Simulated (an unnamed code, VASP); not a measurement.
**One calculation of PbF2, two programs**

File POSCAR:

```
PbF2
1.0
   -0.0291603231      2.9604388914      2.9604388914
    2.9604388914     -0.0291603231      2.9604388914
    2.9312785683      2.9312785683      0.0000000000
Pb F
1 2
Direct
    0.0000000000      0.0000000000      0.0000000000
    0.2521319600      0.2521319600      0.2478680400
    0.7478680400      0.7478680400      0.7521319600
```

The input INCAR.step1:

```
SYSTEM = PbF2
PREC = Accurate
ENCUT = 520
EDIFF = 1E-5
ISMEAR = 0
SIGMA = 0.01
LREAL = .FALSE.
LASPH = .TRUE.
NELM = 100
ALGO = Normal
ISIF = 2
LWAVE = .TRUE.
GGA = PE
NBANDS = 21
KPAR = 4
```

File INCAR.step2:

```
SYSTEM = PbF2
PREC = Accurate
ENCUT = 520
EDIFF = 1E-6
ISMEAR = 0
SIGMA = 0.01
LREAL = .FALSE.
LASPH = .TRUE.
NELM = 100
ALGO = Normal
ISIF = 2
LWAVE = .FALSE.
LCHARG = .TRUE.
GGA = PE
LHFCALC = .TRUE.
HFSCREEN = 0.2079
PRECFOCK = Normal
LVHAR = .TRUE.
ISTART = 1
NBANDS = 21
KPAR = 4
```

File KPOINTS:

```
regular mesh
0
G
  6 6 6
  0 0 0
```

Input for the unnamed code:

```yaml
crystal:
  lattice:
    - [-0.0291603231, 2.9604388914, 2.9604388914]
    - [2.9604388914, -0.0291603231, 2.9604388914]
    - [2.9312785683, 2.9312785683, 0.0]
  atoms:
    - { symbol: Pb, position: [0.0, 0.0, 0.0] }
    - { symbol: F, position: [0.25213196, 0.25213196, 0.24786804] }
    - { symbol: F, position: [0.74786804, 0.74786804, 0.75213196] }
kpoints:
  mp_grid: { grid: [6, 6, 6] }
  band_path:
    path:
      - [0.0, 0.0, 0.0]
      - [0.5, 0.0, 0.5]
      - [0.625, 0.25, 0.625]
      - [0.375, 0.375, 0.75]
      - [0.5, 0.5, 0.5]
      - [0.5, 0.25, 0.75]
      - [0.25, 0.489583, -0.260417]
      - [0.0, 0.5, 0.5]
    npoints: 1
hamiltonian:
  xc: hse06
scf:
  occupations: { method: fixed }
  n_extra_bands: 4
output:
  forces: true
  stress: true
  eigenvalues: true
```

Change from the starting cell: shear_xy strain -2.0%.

Alike in both runs: task single point; functional HSE06; k mesh 6 × 6 × 6; no spin polarisation.

|  | VASP | unnamed code |
| --- | --- | --- |
| version | VASP 6.6.1 | unnamed code |
| potentials or method | VASP PAW PBE potentials, release 64 (Pb_d, F) | plane waves, PAW |
| plane-wave cutoff (eV) | 520 | 420 |
| occupations | gaussian, width 0.01 eV | fixed |
| valence electrons in the cell | 28 | 28 |

VASP gave:

- gap on the k mesh at the Fermi level (eV): 5.75
- pressure (GPa): 1.1
- traceless stress, the component that is largest in VASP (GPa): 0.44

Problem. Estimate the unnamed code's values.

Solution. gap on the k mesh at the Fermi level (eV): 5.76; pressure (GPa): 1.2; traceless stress, the component that is largest in VASP (GPa): 0.44.

The unnamed code's warnings: stress exchange threshold loose, stress scf threshold loose.

Spin-orbit coupling is off throughout.

Time and hardware:

- unnamed code: 104 s of wall time on 4 threads of an Arm Neoverse N1, started by `dft run input.yaml --threads 4 --pin off --max-ram 3686MiB --backend cpu --events-out ev --progress --plain --runs-dir out`.

Each time is that of a single run on a host shared with other jobs, which can slow it. A time includes anything else that the run computed. The unnamed code was a development build.
